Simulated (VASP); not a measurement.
# Zr (P6_3/mmc) in VASP: further runs, part 2 of 2

VASP 6.6.1. Earlier steps stand in the parts before.

**3. Single point, revPBE (23.85 Å³/atom)**

This run uses another cell than the first one, of 23.85 Å³/atom.

Input file INCAR:

```
SYSTEM = Zr
PREC = Accurate
ENCUT = 520
EDIFF = 1E-6
ISMEAR = -1
SIGMA = 0.1
LREAL = .False.
LASPH = .True.
NELM = 80
ALGO = Normal
ISIF = 2
LWAVE = .False.
LCHARG = .False.
GGA = RE
NBANDS = 32
```

Input file KPOINTS:

```
regular mesh
0
Gamma
  13 13 4
  0 0 0
```

Input file POSCAR:

```
Zr
1.0
    3.2419458278      0.0000000000      0.0000000000
   -1.6209729139      2.8076074445      0.0000000000
    0.0000000000      0.0000000000     10.4816143921
Zr
4
Direct
    1.0000000000      1.0000000000      0.0000000000
    0.0000000000      0.0000000000      0.5000000000
    0.3333333333      0.6666666667      0.2500000000
    0.6666666667      0.3333333333      0.7500000000
```

Potentials or basis: VASP PAW PBE potentials, release 64 (Zr_sv).

On the command line:

```console
$ cat potpaw_PBE.64/Zr_sv/POTCAR > POTCAR
$ mpirun -np 1 vasp_std > vasp.out
```

Wall time 2.9 min (1 thread of AMD EPYC 7R43 (Zen 3), shared host); peak memory 0.25 GiB.

The run converged. Its results:

```yaml
Free_energy: -32.6449 eV
Pressure: 0.0 GPa
Band_gap_on_the_k_mesh: zero (bands 24 and 25 overlap by 1.32 eV)
```

Stress tensor (GPa, compression positive):
```
 0.07  0.00  0.00
 0.00  0.07  0.00
 0.00  0.00 -0.01
```

Levels at points of the mesh, in eV from the Fermi level:
| k point | band 22 | band 23 | band 24 | band 25 | band 26 | band 27 |
| --- | --- | --- | --- | --- | --- | --- |
| (0.00, 0.00, 0.00) | 0.07 | 0.77 | 0.77 | 0.87 | 0.87 | 1.01 |
| (0.00, 0.00, 0.50) | 0.37 | 0.62 | 0.62 | 0.92 | 0.92 | 0.92 |

Caveat: the PAW data sets were made with another functional, which shifts forces and pressure a little.

**4. Single point, revPBE (24.81 Å³/atom)**

This run uses another cell than the first one, of 24.81 Å³/atom.

Input file INCAR:

```
SYSTEM = Zr
  PREC = Accurate
  ENCUT = 520
  EDIFF = 1E-6
  ISMEAR = -1
  SIGMA = 0.1
  LREAL = .FALSE.
  LASPH = .TRUE.
  NELM = 100
  ALGO = Normal
  ISIF = 2
  LWAVE = .FALSE.
  LCHARG = .TRUE.
  GGA = RE
  LELF = .TRUE.
  LVHAR = .TRUE.
  NBANDS = 32
```

Input file KPOINTS:

```
Automatic mesh
0
G
  13 13 4
  0 0 0
```

Input file POSCAR:

```
Zr
1.0
    3.2846079021      0.0000000000      0.0000000000
   -1.6423039510      2.8445538847      0.0000000000
    0.0000000000      0.0000000000     10.6195461885
Zr
4
Direct
    1.0000000000      1.0000000000      0.0000000000
    0.0000000000      0.0000000000      0.5000000000
    0.3333333333      0.6666666667      0.2500000000
    0.6666666667      0.3333333333      0.7500000000
```

Potentials or basis: VASP PAW PBE potentials, release 64 (Zr_sv).

On the command line:

```console
$ cat potpaw_PBE.64/Zr_sv/POTCAR > POTCAR
$ mpirun -np 1 vasp_std > vasp.out
```

OUTCAR:

```text
SYSTEM = Zr
   PREC = Accurate
   ENCUT = 520
   EDIFF = 1E-6
   ISMEAR = -1
   LREAL = .FALSE.
   LASPH = .TRUE.
   NELM = 100
   ISIF = 2
   GGA = RE

 ion  position               nearest neighbor table
   1  0.000  0.000  0.000-   3 3.26   4 3.26   3 3.26   4 3.26   4 3.26   3 3.26
   2  0.000  0.000  0.500-   3 3.26   4 3.26   3 3.26   4 3.26   4 3.26   3 3.26
   3  0.333  0.667  0.250-   1 3.26   2 3.26   1 3.26   2 3.26   1 3.26   2 3.26
   4  0.667  0.333  0.750-   1 3.26   2 3.26   1 3.26   2 3.26   1 3.26   2 3.26

  LATTYP: Found a hexagonal cell.
 ALAT       =     3.2846079021
 C/A-ratio  =     3.2331244718
[... 1039 lines left out ...]
  --------------------------------------------------------------------------------------
  -------------------------------------------------------------------------------------
  Total       -1.9074912     -1.9074912     -2.0782002     -0.0000000      0.0000000     -0.0000000
  in kB      -30.8013293    -30.8013293    -33.5578632     -0.0000000      0.0000000     -0.0000000
  external PRESSURE =     -31.7201739 kB  Pullay stress =       0.0000000 kB

 VOLUME and BASIS-vectors are now :
 -----------------------------------------------------------------------------
  energy-cutoff  :      520.00
  volume of cell :       99.22
      direct lattice vectors                 reciprocal lattice vectors
     3.284607902  0.000000000  0.000000000     0.304450342  0.175774487  0.000000000
    -1.642303951  2.844553885  0.000000000     0.000000000  0.351548974  0.000000000
     0.000000000  0.000000000 10.619546188     0.000000000  0.000000000  0.094165982

 POSITION                                       TOTAL-FORCE (eV/Angst)
 -----------------------------------------------------------------------------------
      0.00000      0.00000      0.00000        -0.000000      0.000000      0.000000
      0.00000      0.00000      5.30977        -0.000000      0.000000      0.000000
     -0.00000      1.89637      2.65489         0.000000      0.000000     -0.000000
      1.64230      0.94818      7.96466         0.000000     -0.000000      0.000000
 -----------------------------------------------------------------------------------
    total drift:                               -0.000000      0.000000     -0.000000

  FREE ENERGIE OF THE ION-ELECTRON SYSTEM (eV)
  ---------------------------------------------------
  free  energy   TOTEN  =       -32.6083216882 eV

  energy  without entropy=      -32.3907005298  energy(sigma->0) =      -32.49951111
```

OSZICAR:

```text
N       E                     dE             d eps       ncg     rms          rms(c)
DAV:   1     0.500736745099E+03    0.50074E+03   -0.25427E+04  4032   0.149E+03
DAV:   2     0.539980915468E+01   -0.49534E+03   -0.48082E+03  4656   0.440E+02
DAV:   3    -0.318754003234E+02   -0.37275E+02   -0.35967E+02  6848   0.866E+01
DAV:   4    -0.340027963379E+02   -0.21274E+01   -0.21185E+01  5888   0.198E+01
DAV:   5    -0.340811046451E+02   -0.78308E-01   -0.78298E-01  5960   0.335E+00    0.175E+01
DAV:   6    -0.328259120193E+02    0.12552E+01   -0.20602E+00  4288   0.899E+00    0.653E+00
DAV:   7    -0.325993944250E+02    0.22652E+00   -0.12594E+00  5528   0.619E+00    0.163E+00
DAV:   8    -0.326090108094E+02   -0.96164E-02   -0.15546E-01  5480   0.228E+00    0.131E+00
DAV:   9    -0.326083869344E+02    0.62388E-03   -0.64616E-02  5344   0.184E+00    0.214E-01
DAV:  10    -0.326083331576E+02    0.53777E-04   -0.56280E-03  5512   0.560E-01    0.485E-02
DAV:  11    -0.326083281374E+02    0.50203E-05   -0.39966E-04  5960   0.108E-01    0.251E-02
DAV:  12    -0.326083209017E+02    0.72356E-05   -0.19282E-05  5488   0.331E-02    0.867E-03
DAV:  13    -0.326083216882E+02   -0.78644E-06   -0.57118E-06  5048   0.195E-02
   1 F= -.32608322E+02 E0= -.32499511E+02  d E =-.217621E+00
```

Wall time 3 min (1 thread of AMD EPYC 7R43 (Zen 3), shared host); peak memory 0.25 GiB.

Results:

```yaml
Free_energy: -32.6083 eV
Pressure: -3.2 GPa
Band_gap_on_the_k_mesh: zero (bands 24 and 25 overlap by 1.30 eV)
```

Stress tensor (GPa, compression positive):
```
-3.08  0.00  0.00
 0.00 -3.08  0.00
 0.00  0.00 -3.36
```

Caveat: the cell stands under tension; the PAW data sets were made with another functional, which shifts forces and pressure a little.

**5. Summary**

| cell | gap on the mesh (eV) | pressure (GPa) |
| --- | --- | --- |
| a = 3.198, b = 3.198, c = 10.340 Å, angles 90.0, 90.0, 120.0°, 4 atoms | none | 3.8 |
| a = 3.242, b = 3.242, c = 10.482 Å, angles 90.0, 90.0, 120.0°, 4 atoms | none | 0.0 |
| a = 3.285, b = 3.285, c = 10.620 Å, angles 90.0, 90.0, 120.0°, 4 atoms | none | -3.2 |

Alike in all rows: task single point; level revPBE; potentials or basis VASP PAW PBE potentials, release 64 (Zr_sv); no spin polarisation; k mesh 13 × 13 × 4; cutoff (eV) 520; smearing fermi-dirac 0.1 eV.

Caveats: the PAW data sets were made with another functional, which shifts forces and pressure a little; the cell stands under pressure (at least some runs); the cell stands under tension (at least some runs).

Total energies depend on the potentials used, so only differences within one code and one set of settings carry meaning.
